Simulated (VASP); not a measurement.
# Ga7PdN8 (P3m1) in VASP: single point with PBEsol+U

Aim: the single point of Ga7PdN8 with PBEsol+U.

Everything below comes from runs of VASP 6.6.1. Logs are shortened: lines on timing, memory, paths and dates and some standing lists are left out, and cuts for length are marked.

## Step 1: The cell of the first run

The structure is trigonal, space group P3m1 (No. 156). The conventional cell has a = 6.380 Å, b = 6.380 Å, c = 5.189 Å, α = 90.00°, β = 90.00°, γ = 120.00°. Pd (site symmetry 3m) has 4 N at 2.08 to 2.11 Å within 2.8 Å. Within 2.5 Å of Ga (site symmetry m) lie 4 N at 1.92 to 1.94 Å. Within 2.6 Å of Ga (site symmetry m) lie 4 N at 1.93 to 1.94 Å. Within 2.6 Å of Ga (site symmetry 3m) lie 4 N at 1.94 to 1.95 Å. N (site symmetry 3m) has 3 Ga at 1.93 Å and 1 Pd at 2.11 Å within 2.6 Å. Within 2.6 Å of N (site symmetry m) lie 4 Ga at 1.93 to 1.94 Å. Within 2.5 Å of N (site symmetry m) lie 3 Ga at 1.92 to 1.93 Å and 1 Pd at 2.08 Å. Within 2.6 Å of N (site symmetry 3m) lie 4 Ga at 1.94 to 1.95 Å.

## Step 2: Single point, PBEsol+U

Contents of INCAR:

```
SYSTEM = Ga7PdN8
  ALGO = Normal
  EDIFF = 1E-6
  ENCUT = 520
  GGA = PS
  ISIF = 2
  ISMEAR = 0
  LASPH = .TRUE.
  LCHARG = .TRUE.
  LDAU = .TRUE.
  LDAUJ = 0 0 0
  LDAUL = 2 -1 -1
  LDAUPRINT = 1
  LDAUTYPE = 2
  LDAUU = 2 0 0
  LELF = .TRUE.
  LMAXMIX = 4
  LREAL = Auto
  LVHAR = .TRUE.
  LWAVE = .FALSE.
  NBANDS = 84
  NELM = 150
  PREC = Accurate
  SIGMA = 0.05
```

Contents of KPOINTS:

```
k-points
0
G
  3 3 3
  0 0 0
```

Contents of POSCAR:

```
Ga7PdN8
1.0
    6.3800000000      0.0000000000      0.0000000000
   -3.1900000000      5.5252421000      0.0000000000
    0.0000000000      0.0000000000      5.1890000000
Pd Ga N
1 7 8
Direct
    0.3333333333      0.1666666667      0.9970661367
    0.3367868153      0.6683934076      0.0013916944
    0.8316065924      0.1632131847      0.0013916944
    0.8316065924      0.6683934076      0.0013916944
    0.1645381660      0.3354618340      0.4974567470
    0.1645381660      0.8290763319      0.4974567470
    0.6709236681      0.3354618340      0.4974567470
    0.6666666667      0.8333333333      0.4986304684
    0.3333333333      0.1666666667      0.4037776122
    0.3349280613      0.6674640307      0.3738691721
    0.8325359693      0.1650719387      0.3738691721
    0.8325359693      0.6674640307      0.3738691721
    0.1551430545      0.3448569455      0.8695298536
    0.1551430545      0.8102861089      0.8695298536
    0.6897138911      0.3448569455      0.8695298536
    0.6666666667      0.8333333333      0.8737833818
```

Potentials or basis: VASP PAW PBE potentials, release 64 (Pd, Ga_d, N).

Run with:

```console
$ cat potpaw_PBE.64/Pd/POTCAR potpaw_PBE.64/Ga_d/POTCAR potpaw_PBE.64/N/POTCAR > POTCAR
$ mpirun -np 1 vasp_std > vasp.out
```

OUTCAR:

```text
SYSTEM = Ga7PdN8
   EDIFF = 1E-6
   ENCUT = 520
   GGA = PS
   ISIF = 2
   ISMEAR = 0
   LASPH = .TRUE.
   LREAL = Auto
   NELM = 150
   PREC = Accurate

 ion  position               nearest neighbor table
   1  0.333  0.167  0.997-  13 2.08  15 2.08  14 2.08   9 2.11
   2  0.337  0.668  0.001-  14 1.92  13 1.92  10 1.93  16 1.94
   3  0.832  0.163  0.001-  15 1.92  13 1.92  11 1.93  16 1.94
   4  0.832  0.668  0.001-  14 1.92  15 1.92  12 1.93  16 1.94
   5  0.165  0.335  0.497-   9 1.93  13 1.93  11 1.94  10 1.94
   6  0.165  0.829  0.497-   9 1.93  14 1.93  10 1.94  12 1.94
[... 8 lines left out ...]
  15  0.690  0.345  0.870-   3 1.92   4 1.92   7 1.93   1 2.08
  16  0.667  0.833  0.874-   4 1.94   2 1.94   3 1.94   8 1.95

  LATTYP: Found a hexagonal cell.
 ALAT       =     6.3800000000
 C/A-ratio  =     0.8133228840

  Lattice vectors:

 A1 = (   6.3800000000,   0.0000000000,   0.0000000000)
 A2 = (  -3.1900000000,   5.5252421000,   0.0000000000)
 A3 = (   0.0000000000,   0.0000000000,   5.1890000000)

Analysis of symmetry for initial positions (statically):
=====================================================================
 Subroutine PRICEL returns:
 Original cell was already a primitive cell.

 Routine SETGRP: Setting up the symmetry group for a
 hexagonal supercell.

 Subroutine GETGRP returns: Found  6 space group operations
 (whereof  2 operations were pure point group operations)
 out of a pool of 24 trial point group operations.

The static configuration has the point symmetry C_1h.
 The point group associated with its full space group is C_3v.

Analysis of symmetry for dynamics (positions and initial velocities):
=====================================================================
 Subroutine PRICEL returns:
 Original cell was already a primitive cell.

 Routine SETGRP: Setting up the symmetry group for a
 hexagonal supercell.

 Subroutine GETGRP returns: Found  6 space group operations
 (whereof  2 operations were pure point group operations)
 out of a pool of 24 trial point group operations.

The dynamic configuration has the point symmetry C_1h.
 The point group associated with its full space group is C_3v.

 Subroutine INISYM returns: Found  6 space group operations
 (whereof  2 operations are pure point group operations),
 and found     1 'primitive' translations

----------------------------------------------------------------------------------------

                                     Primitive cell

  volume of cell :     182.9177

  direct lattice vectors                    reciprocal lattice vectors
     6.380000000  0.000000000  0.000000000     0.156739812  0.090493772  0.000000000
    -3.190000000  5.525242100  0.000000000     0.000000000  0.180987544  0.000000000
     0.000000000  0.000000000  5.189000000     0.000000000  0.000000000  0.192715359

  length of vectors
     6.380000000  6.380000021  5.189000000     0.180987545  0.180987544  0.192715359

  position of ions in fractional coordinates (direct lattice)
     0.333333333  0.166666667  0.997066137
     0.336786815  0.668393408  0.001391694
     0.831606592  0.163213185  0.001391694
     0.831606592  0.668393408  0.001391694
     0.164538166  0.335461834  0.497456747
     0.164538166  0.829076332  0.497456747
[... 8 lines left out ...]
     0.689713891  0.344856945  0.869529854
     0.666666667  0.833333333  0.873783382

  ion indices of the primitive-cell ions
   primitive index   ion index
                 1           1
[... 58 lines left out ...]
   NGXF,Y,Z  is equivalent  to a cutoff of  25.02, 25.02, 25.63 a.u.
 SYSTEM =  Ga7PdN8
   PREC   = accura    normal or accurate (medium, high low for compatibility)
   ISTART =      0    job   : 0-new  1-cont  2-samecut
   ICHARG =      2    charge: 1-file 2-atom 10-const
   ISPIN  =      1    spin polarized calculation?
   LNONCOLLINEAR =      F non collinear calculations
   LSORBIT =      F    spin-orbit coupling
   LASPH  =      T    aspherical Exc in radial PAW
   ENCUT  =  520.0 eV  38.22 Ry    6.18 a.u.  11.86 11.86  9.65*2*pi/ulx,y,z
   NELM   =    150;   NELMIN=  2; NELMDL= -5     # of ELM steps
   EDIFF  = 0.1E-05   stopping-criterion for ELM
   LREAL  =      T    real-space projection
   EDIFFG = 0.1E-04   stopping-criterion for IOM
   NSW    =      0    number of steps for IOM
   IBRION =     -1    ionic relax: 0-MD 1-quasi-New 2-CG
   NFREE  =      0    steps in history (QN), initial steepest desc. (CG)
   ISIF   =      2    stress and relaxation
   ISYM   =      2    0-nonsym 1-usesym 2-fastsym
   POTIM  = 0.5000    time-step for ionic-motion
   TEBEG  =    0.0;   TEEND  =   0.0 temperature during run
   PSTRESS=    0.0 pullay stress
   NELECT =     141.0000    total number of electrons
   NUPDOWN=      -1.0000    fix difference up-down
   EMIN   =  10.00;   EMAX   =-10.00  energy-range for DOS
   EFERMI =   0.00;   METHOD = LEGACY
   ISMEAR =     0;   SIGMA  =   0.05  broadening in eV -4-tet -1-fermi 0-gaus
   EFERMI_NEDOS =   21; number of points for ismear=-14 and -15
   IALGO  =     38    algorithm
   IMIX   =      4    mixing-type and parameters
     AMIX     =   0.40;   BMIX     =  1.00
     AMIX_MAG =   1.60;   BMIX_MAG =  1.00
  volume/ion in A,a.u.               =      11.43        77.15
  Fermi-wavevector in a.u.,A,eV,Ry     =   1.501053  2.836579 30.656098  2.253160
  Thomas-Fermi vector in A             =   2.612473
   LORBIT       =      0    0 simple, 1 ext, 2 COOP (PROOUT), +10 PAW based schemes
 LDA+U is selected, type is set to LDAUTYPE =  2
   angular momentum for each species LDAUL =     2   -1   -1
   U (eV)           for each species LDAUU =   2.0  0.0  0.0
   J (eV)           for each species LDAUJ =   0.0  0.0  0.0
   GGA     = PS    functional components
   LHFCALC =     F    Hartree Fock is set to
   AEXX    =    0.0000 exact exchange contribution
   IVDW    =     0    specifies the selected vdW correction
   LEPSILON=     F    determine dielectric tensor
   LRPA    =     F    only Hartree local field effects (RPA)
 non-spin polarized calculation
 Gauss-broadening in eV      SIGMA  =   0.05
  energy-cutoff  :      520.00
  volume of cell :      182.92
 maximum number of plane-waves:      4969
 NGX is ok and might be reduce to    48

atom =   1  type =  1  l = 2

 onsite density matrix

spin component  1

  0.8651  0.0000  0.0000  0.0618  0.0000
  0.0000  0.9188  0.0000 -0.0000  0.0618
  0.0000  0.0000  0.7648  0.0000  0.0000
  0.0618 -0.0000  0.0000  0.9188 -0.0000
  0.0000  0.0618  0.0000 -0.0000  0.8651

spin component  2

  0.8651  0.0000  0.0000  0.0618  0.0000
  0.0000  0.9188  0.0000 -0.0000  0.0618
  0.0000  0.0000  0.7648  0.0000  0.0000
  0.0618 -0.0000  0.0000  0.9188 -0.0000
  0.0000  0.0618  0.0000 -0.0000  0.8651

 occupancies and eigenvectors

  o =  0.7648  v =  0.0000 -0.0000 -1.0000 -0.0000  0.0000  0.0000  0.0000  0.0000  0.0000  0.0000      0.0000  0.0000  0.0000  0.0000  0.0000  0.0000  0.0000  0.0000  0.0000  0.0000
  o =  0.7648  v =  0.0000  0.0000  0.0000  0.0000  0.0000  0.0000 -0.0000 -1.0000 -0.0000  0.0000      0.0000  0.0000  0.0000  0.0000  0.0000  0.0000  0.0000  0.0000  0.0000  0.0000
  o =  0.8245  v =  0.0000  0.0000  0.0000  0.0000  0.0000 -0.8362 -0.0000  0.0000  0.5484  0.0000      0.0000  0.0000  0.0000  0.0000  0.0000  0.0000  0.0000  0.0000  0.0000  0.0000
  o =  0.8245  v = -0.8362 -0.0000  0.0000  0.5484  0.0000  0.0000  0.0000  0.0000  0.0000  0.0000      0.0000  0.0000  0.0000  0.0000  0.0000  0.0000  0.0000  0.0000  0.0000  0.0000
  o =  0.8245  v =  0.0000  0.0000  0.0000  0.0000  0.0000  0.0000 -0.5484  0.0000 -0.0000  0.8362      0.0000  0.0000  0.0000  0.0000  0.0000  0.0000  0.0000  0.0000  0.0000  0.0000
  o =  0.8245  v =  0.0000 -0.5484  0.0000 -0.0000  0.8362  0.0000  0.0000  0.0000  0.0000  0.0000      0.0000  0.0000  0.0000  0.0000  0.0000  0.0000  0.0000  0.0000  0.0000  0.0000
  o =  0.9593  v = -0.5484  0.0000  0.0000 -0.8362  0.0000  0.0000  0.0000  0.0000  0.0000  0.0000      0.0000  0.0000  0.0000  0.0000  0.0000  0.0000  0.0000  0.0000  0.0000  0.0000
  o =  0.9593  v =  0.0000  0.0000  0.0000  0.0000  0.0000 -0.5484  0.0000  0.0000 -0.8362  0.0000      0.0000  0.0000  0.0000  0.0000  0.0000  0.0000  0.0000  0.0000  0.0000  0.0000
  o =  0.9593  v =  0.0000  0.8362  0.0000  0.0000  0.5484  0.0000  0.0000  0.0000  0.0000  0.0000      0.0000  0.0000  0.0000  0.0000  0.0000  0.0000  0.0000  0.0000  0.0000  0.0000
  o =  0.9593  v =  0.0000  0.0000  0.0000  0.0000  0.0000  0.0000  0.8362  0.0000  0.0000  0.5484      0.0000  0.0000  0.0000  0.0000  0.0000  0.0000  0.0000  0.0000  0.0000  0.0000

 number of electron     140.9999992 magnetization

 Free energy of the ion-electron system (eV)
  ---------------------------------------------------
  ext. energy  EPLUGINS =         0.00000000
  ---------------------------------------------------
  free energy    TOTEN  =      -101.57223773 eV

  energy without entropy =     -101.57025975  energy(sigma->0) =     -101.57124874

 E-fermi :   6.3759     XC(G=0): -11.9948

 val. band max:        6.3537914863   @ k =   0.3333   0.3333   0.0000
 cond. band min:       6.4712995856   @ k =   0.3333  -0.0000   0.3333
 fundamental gap:      0.1175080994
 Fermi energy:         6.3758793758

 k-point     1 :       0.0000    0.0000    0.0000
  band No.  band energies     occupation
      1     -10.5783      2.00000
      2      -9.6603      2.00000
      3      -9.6548      2.00000
      4      -9.6548      2.00000
      5      -9.5829      2.00000
      6      -9.4392      2.00000
[... 584 lines left out ...]
     81      12.5982      0.00000
     82      12.7654      0.00000
 [bands above 82 left out]

------------------------ aborting loop because EDIFF is reached ----------------------------------------

  FORCE on cell =-STRESS in cart. coord.  units (eV):
  Direction    XX          YY          ZZ          XY          YZ          ZX
  --------------------------------------------------------------------------------------
  -------------------------------------------------------------------------------------
  Total        3.5291771      3.5291771      2.0248104      0.0000000      0.0000000      0.0000000
  in kB       30.9120903     30.9120906     17.7353307      0.0000000      0.0000000      0.0000000
  external PRESSURE =      26.5198372 kB  Pullay stress =       0.0000000 kB

 VOLUME and BASIS-vectors are now :
 -----------------------------------------------------------------------------
  energy-cutoff  :      520.00
  volume of cell :      182.92
      direct lattice vectors                 reciprocal lattice vectors
     6.380000000  0.000000000  0.000000000     0.156739812  0.090493772  0.000000000
    -3.190000000  5.525242100  0.000000000     0.000000000  0.180987544  0.000000000
     0.000000000  0.000000000  5.189000000     0.000000000  0.000000000  0.192715359

 POSITION                                       TOTAL-FORCE (eV/Angst)
 -----------------------------------------------------------------------------------
      1.59500      0.92087      5.17378         0.000000      0.000000     -0.924784
      0.01652      3.69304      0.00722        -0.028978     -0.016731      0.030049
      4.78500      0.90179      0.00722         0.000000      0.033461      0.030049
      3.17348      3.69304      0.00722         0.028978     -0.016731      0.030049
     -0.02037      1.85351      2.58130        -0.124191      0.071702      0.042648
     -1.59500      4.58085      2.58130         0.000000     -0.143403      0.042648
[... 8 lines left out ...]
      3.30028      1.90542      4.51199         0.008565      0.004945      0.263396
      1.59500      4.60437      4.53406         0.000000      0.000000     -0.008166
 -----------------------------------------------------------------------------------
    total drift:                               -0.000009      0.000003     -0.005123

  FREE ENERGIE OF THE ION-ELECTRON SYSTEM (eV)
  ---------------------------------------------------
  free  energy   TOTEN  =      -101.5722377271 eV

  energy  without entropy=     -101.5702597452  energy(sigma->0) =     -101.57124874
```

Wall time 4.7 min (1 thread of Intel Xeon Platinum 8375C at 2.90GHz (Ice Lake), shared host); peak memory 0.33 GiB.

What came out:

```
Free energy            : -101.5722 eV
Pressure               : 2.7 GPa
Largest force          : 0.925 eV/Å
Band gap on the k mesh : zero (an odd number of electrons rules out a gap without spin polarisation)
```

Forces in eV/Å, atoms in the order of the input:
```
Pd   0.000  0.000 -0.925
Ga  -0.029 -0.017  0.030
Ga   0.000  0.033  0.030
Ga   0.029 -0.017  0.030
Ga  -0.124  0.072  0.043
Ga   0.000 -0.143  0.043
Ga   0.124  0.072  0.043
Ga   0.000  0.000  0.000
N    0.000  0.000 -0.082
N    0.042  0.024  0.003
N    0.000 -0.048  0.003
N   -0.042  0.024  0.003
N   -0.009  0.005  0.263
N    0.000 -0.010  0.263
N    0.009  0.005  0.263
N    0.000  0.000 -0.008
```

Levels at points of the mesh, in eV from the Fermi level:
| k point | band 67 | band 68 | band 69 | band 70 | band 71 | band 72 | band 73 | band 74 |
| --- | --- | --- | --- | --- | --- | --- | --- | --- |
| (0.00, 0.00, 0.00) | -1.70 | -1.40 | -1.40 | -0.34 | 0.48 | 0.48 | 1.06 | 3.37 |

Eigenvalues of the final occupation matrices:
```tsv
site	spin	trace	eigenvalues
site 1 d	1	4.33	0.76 0.82 0.82 0.96 0.96
site 1 d	2	4.33	0.76 0.82 0.82 0.96 0.96
```

Caveat: the k points lie up to 0.40 Å⁻¹ apart, too coarse for converged energies and pressures of a metal; the PAW data sets were made with another functional, which shifts forces and pressure a little; an odd number of electrons without spin polarisation forces a metal; a magnetic or distorted state may lie lower; U without spin polarisation on a metal has little footing.

The gap in the log of VASP goes by the Fermi energy; the results here count the filled bands.